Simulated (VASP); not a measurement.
# Ga4N4O in VASP: a series of runs, part 2 of 2

VASP 6.6.1.

**4. Relaxation of the atoms, PBE, collinear spin, ferromagnetic start**

The input, INCAR:

```
SYSTEM = Ga4N4O
ALGO     = Normal         ! electronic algorithm
DIPOL    = 0.5 0.5 0.366
EDIFF    = 1E-6           ! SCF threshold, eV
EDIFFG   = -0.025         ! ionic threshold
ENCUT    = 520            ! plane-wave cutoff, eV
GGA      = PE             ! functional
IBRION   = 2              ! ionic algorithm
IDIPOL   = 3            
ISIF     = 2              ! what is computed and relaxed
ISMEAR   = 0              ! smearing method
ISPIN    = 2              ! spin polarisation
KPAR     = 4            
LASPH    = .True.         ! aspherical terms in the spheres
LCHARG   = .False.        ! write CHGCAR
LDIPOL   = .True.       
LORBIT   = 11             ! projections on sites
LREAL    = .False.        ! projectors in reciprocal space
LWAVE    = .False.        ! write WAVECAR
MAGMOM   = 0 0 0 0 0 0 0 0 2 ! initial moments
NELM     = 150            ! most SCF steps
NSW      = 36             ! ionic steps
PREC     = Accurate       ! precision mode
SIGMA    = 0.05           ! smearing width, eV
```

The input, KPOINTS:

```
k-points
0
Gamma
  9 9 1
  0 0 0
```

The input, POSCAR:

```
Ga4N4O
1.0
    3.2186527295      0.0000000000      0.0000000000
   -1.6093263648      2.7874350297      0.0000000000
    0.0000000000      0.0000000000     24.0281843518
N Ga O
4 4 1
Selective dynamics
Direct
    0.3333333333      0.6666666667      0.1664711716  F F F
    0.6666666667      0.3333333333      0.2755823724  F F F
    0.3333333333      0.6666666667      0.3877397629  F F F
    0.6666666667      0.3333333333      0.4977426840  F F F
    0.6666666667      0.3333333333      0.1933710436  F F F
    0.3333333333      0.6666666667      0.3024822443  F F F
    0.6666666667      0.3333333333      0.4109598618  F F F
    0.3333333333      0.6666666667      0.5213953817  F F F
    1.0000000000      1.0000000000      0.5337769476  F F T
```

The run is started by

```sh
$ cat potpaw_PBE.64/N/POTCAR potpaw_PBE.64/Ga_d/POTCAR potpaw_PBE.64/O/POTCAR > POTCAR
$ mpirun -np 4 vasp_std > vasp.out
```

It took 29 min on 4 MPI ranks of AMD EPYC 9R45 (Zen 5), shared host; peak memory 0.51 GiB.

It converged, with:

| Property | Result |
| --- | --- |
| Free energy | -50.4076 eV |
| Energy gained by relaxing | 301.2 meV/atom |
| Ionic steps | 22 |
| Band gap on the k mesh | zero (filled and empty bands overlap) |
| Net moment | 2.00 μB per cell |
| Site moments | N +0.41, +0.05, +0.03, +0.26; Ga +0.01, +0.00, -0.00 (each value once); O +0.77 μB |
| Valence electrons inside the program's atomic spheres | N 3.60, 3.72, 3.73, 3.70; Ga 11.80, 11.77, 11.70 (each value once); O 4.79 |

Step by step:
```tsv
step	energy change (eV)	largest force on free atoms (eV/Å)	pressure (GPa)
1	0.0000	5.3231	7.27
2	-1.2072	3.8915	4.58
3	-2.3369	1.7799	1.60
4	-2.0412	1.6011	-1.58
5	-2.6704	0.6442	-0.47
6	-2.7031	0.3258	0.40
7	-2.7108	0.0470	0.07
8	-2.7106	0.0650	0.17
9	-2.7107	0.0634	0.18
10	-2.7107	0.0638	0.17
11	-2.7107	0.0633	0.17
12	-2.7107	0.0632	0.17
13	-2.7107	0.0626	0.17
14	-2.7107	0.0621	0.18
15	-2.7107	0.0619	0.18
16	-2.7107	0.0610	0.18
17	-2.7107	0.0623	0.17
18	-2.7107	0.0612	0.17
19	-2.7107	0.0579	0.16
20	-2.7108	0.0523	0.16
21	-2.7108	0.0412	0.15
22	-2.7109	0.0191	0.13
```

Final structure:
```
N Ga O
1.0
     3.21865    0.00000    0.00000
    -1.60933    2.78744    0.00000
     0.00000    0.00000   24.02818
N Ga O
4 4 1
Direct
  0.33333 0.66667 0.16647
  0.66667 0.33333 0.27558
  0.33333 0.66667 0.38774
  0.66667 0.33333 0.49774
  0.66667 0.33333 0.19337
  0.33333 0.66667 0.30248
  0.66667 0.33333 0.41096
  0.33333 0.66667 0.52140
  0.00000 0.00000 0.57009
```

Levels at points of the mesh, in eV from the Fermi level:
Spin up:
| k point | band 38 | band 39 | band 40 | band 41 | band 42 | band 43 |
| --- | --- | --- | --- | --- | --- | --- |
| (0.00, 0.00, 0.00) | -0.78 | -0.26 | -0.26 | 1.85 | 3.07 | 3.79 |
Spin down:
```tsv
k point	band 35	band 36	band 37	band 38	band 39	band 40	band 41	band 42
(0.00, 0.00, 0.00)	-0.47	-0.36	-0.36	0.11	0.11	0.22	2.17	3.19
```

**5. Single point, PBE, collinear spin, ferromagnetic start**

The input, INCAR:

```
SYSTEM = Ga4N4O
PREC = Accurate ; ENCUT = 520
EDIFF = 1E-7 ; ISMEAR = 0
SIGMA = 0.05 ; LREAL = .FALSE.
LASPH = .TRUE. ; NELM = 150
ALGO = Normal ; ISIF = 2
LWAVE = .FALSE. ; LCHARG = .TRUE.
ISPIN = 2 ; MAGMOM = 0 0 0 0 0 0 0 0 2
LORBIT = 11 ; LDIPOL = .TRUE.
IDIPOL = 3 ; DIPOL = 0.5 0.5 0.373
GGA = PE ; LELF = .TRUE.
LVHAR = .TRUE. ; LVACPOTAV = .TRUE.
NBANDS = 53
```

The input, KPOINTS:

```
Automatic mesh
0
G
  9 9 1
  0 0 0
```

The input, POSCAR:

```
Ga4N4O
1.0
    3.2186527295      0.0000000000      0.0000000000
   -1.6093263648      2.7874350297      0.0000000000
    0.0000000000      0.0000000000     24.0281843518
N Ga O
4 4 1
Direct
    0.3333333333      0.6666666667      0.1664711716
    0.6666666667      0.3333333333      0.2755823724
    0.3333333333      0.6666666667      0.3877397629
    0.6666666667      0.3333333333      0.4977426840
    0.6666666667      0.3333333333      0.1933710436
    0.3333333333      0.6666666667      0.3024822443
    0.6666666667      0.3333333333      0.4109598618
    0.3333333333      0.6666666667      0.5213953817
    0.3333333333      0.6666666667      0.6000900149
```

Potentials or basis: VASP PAW PBE potentials, release 64 (N, Ga_d, O).

The run is started by

```sh
$ cat potpaw_PBE.64/N/POTCAR potpaw_PBE.64/Ga_d/POTCAR potpaw_PBE.64/O/POTCAR > POTCAR
$ mpirun -np 1 vasp_std > vasp.out
```

OUTCAR:

```text
SYSTEM = Ga4N4O
   PREC = Accurate
   ENCUT = 520
   EDIFF = 1E-7
   ISMEAR = 0
   LREAL = .FALSE.
   LASPH = .TRUE.
   NELM = 150
   ISIF = 2
   ISPIN = 2
   LORBIT = 11
   GGA = PE

 ion  position               nearest neighbor table
   1  0.333  0.667  0.166-   5 1.97   5 1.97   5 1.97
   2  0.667  0.333  0.276-   6 1.97   6 1.97   6 1.97   5 1.98
   3  0.333  0.667  0.388-   7 1.94   7 1.94   7 1.94   6 2.05
   4  0.667  0.333  0.498-   8 1.94   8 1.94   8 1.94   7 2.09
   5  0.667  0.333  0.193-   1 1.97   1 1.97   1 1.97   2 1.98
   6  0.333  0.667  0.302-   2 1.97   2 1.97   2 1.97   3 2.05
   7  0.667  0.333  0.411-   3 1.94   3 1.94   3 1.94   4 2.09
   8  0.333  0.667  0.521-   9 1.89   4 1.94   4 1.94   4 1.94
   9  0.333  0.667  0.600-   8 1.89

  LATTYP: Found a hexagonal cell.
 ALAT       =     3.2186527295
 C/A-ratio  =     7.4652925839
[... 1539 lines left out ...]
     -0.00000      1.85829     14.41907         0.000000     -0.000000      0.085617
 -----------------------------------------------------------------------------------
    total drift:                               -0.000002     -0.000003      0.000732

  FREE ENERGIE OF THE ION-ELECTRON SYSTEM (eV)
  ---------------------------------------------------
  free  energy   TOTEN  =       -50.4012460669 eV

  energy  without entropy=      -50.3816845520  energy(sigma->0) =      -50.39146531

 vacuum level on the upper side and lower side of the slab         6.907         5.407

 total charge

# of ion       s       p       d       tot
------------------------------------------
    1        1.267   2.330   0.000   3.598
    2        1.235   2.483   0.000   3.718
    3        1.228   2.498   0.000   3.726
    4        1.229   2.483   0.000   3.712
    5        0.792   0.848  10.143  11.784
    6        0.783   0.837  10.148  11.769
    7        0.784   0.858  10.160  11.802
    8        0.781   0.884  10.182  11.848
    9        1.612   3.097   0.000   4.709
--------------------------------------------------
tot          9.711  16.320  40.634  66.665

 magnetization (x)

# of ion       s       p       d       tot
------------------------------------------
    1       -0.000  -0.001   0.000  -0.001
    2       -0.000   0.002   0.000   0.002
    3        0.000   0.008   0.000   0.008
    4        0.001   0.049   0.000   0.050
    5       -0.000   0.000   0.000   0.000
    6       -0.000   0.000   0.000   0.001
    7       -0.001   0.000   0.001   0.000
    8       -0.009  -0.020   0.015  -0.014
    9        0.012   1.001   0.000   1.013
--------------------------------------------------
tot          0.002   1.040   0.017   1.059
```

stdout:

```text
POSCAR found type information on POSCAR N GaO
 POSCAR found :  3 types and       9 ions
 scaLAPACK will be used
 LDA part: xc-table for (Slater+PW92), standard interpolation
 POSCAR, INCAR and KPOINTS ok, starting setup
 FFT: planning ... GRIDC
 FFT: planning ... GRID_SOFT
 FFT: planning ... GRID
 WAVECAR not read
 entering main loop
 -----------------------------------------------------------------------------
|                                                                             |
|           W    W    AA    RRRRR   N    N  II  N    N   GGGG   !!!           |
|           W    W   A  A   R    R  NN   N  II  NN   N  G    G  !!!           |
|           W    W  A    A  R    R  N N  N  II  N N  N  G       !!!           |
|           W WW W  AAAAAA  RRRRR   N  N N  II  N  N N  G  GGG   !            |
|           WW  WW  A    A  R   R   N   NN  II  N   NN  G    G                |
|           W    W  A    A  R    R  N    N  II  N    N   GGGG   !!!           |
|                                                                             |
|     Did not find any points to average over, which means that no vacuum     |
|     field-free region was found. Please increase the size of  your cell     |
|     in the dimension of the dipole correction to obtain accurate            |
|     workfunction values.                                                    |
|                                                                             |
 -----------------------------------------------------------------------------
```

It took 20 min on 1 thread of Intel Xeon 8481C, shared host; peak memory 0.5 GiB.

What came out:

| Property | Result |
| --- | --- |
| Free energy | -50.4012 eV |
| Largest force | 1.958 eV/Å |
| Net moment | 1.31 μB per cell |
| Site moments | N -0.00, +0.00, +0.01, +0.05; Ga +0.00, -0.01 (each value once); O +1.01 μB |
| Valence electrons inside the program's atomic spheres | N 3.60, 3.72, 3.73, 3.71; Ga 11.78, 11.77, 11.80, 11.85; O 4.71 |

Forces in eV/Å, atoms in the order of the input:
```
N    0.000  0.000  1.464
N    0.000  0.000  0.903
N    0.000  0.000 -0.986
N    0.000  0.000 -1.342
Ga   0.000  0.000 -1.958
Ga   0.000  0.000 -0.036
Ga   0.000  0.000  1.340
Ga   0.000  0.000  0.529
O    0.000  0.000  0.086
```

**6. The runs side by side**

| task | cell | atoms held fixed (from 0) | atoms held along some axes (from 0) | gap on the mesh (eV) | moment (μB) | largest force (eV/Å) |
| --- | --- | --- | --- | --- | --- | --- |
| relaxation of the atoms | atoms relaxed, atomic positions A | [0, 1, 2, 3, 4, 5, 6, 7] | atom 8 along a and b | none | 0.60 | - |
| single point | as given, atomic positions B | - | - | none | 1.32 | 3.09 |
| relaxation of the atoms | atoms relaxed, atomic positions C | [0, 1, 2, 3, 4, 5, 6, 7] | atom 8 along a and b | none | 2.00 | - |
| single point | as given, atomic positions D | - | - | none | 1.31 | 1.96 |

Alike in all rows: level PBE; potentials or basis VASP PAW PBE potentials, release 64 (N, Ga_d, O); spin collinear, ferromagnetic start; k mesh 9 × 9 × 1; cutoff (eV) 520; smearing gaussian 0.05 eV.

Total energies depend on the potentials used, so only differences within one code and one set of settings carry meaning.
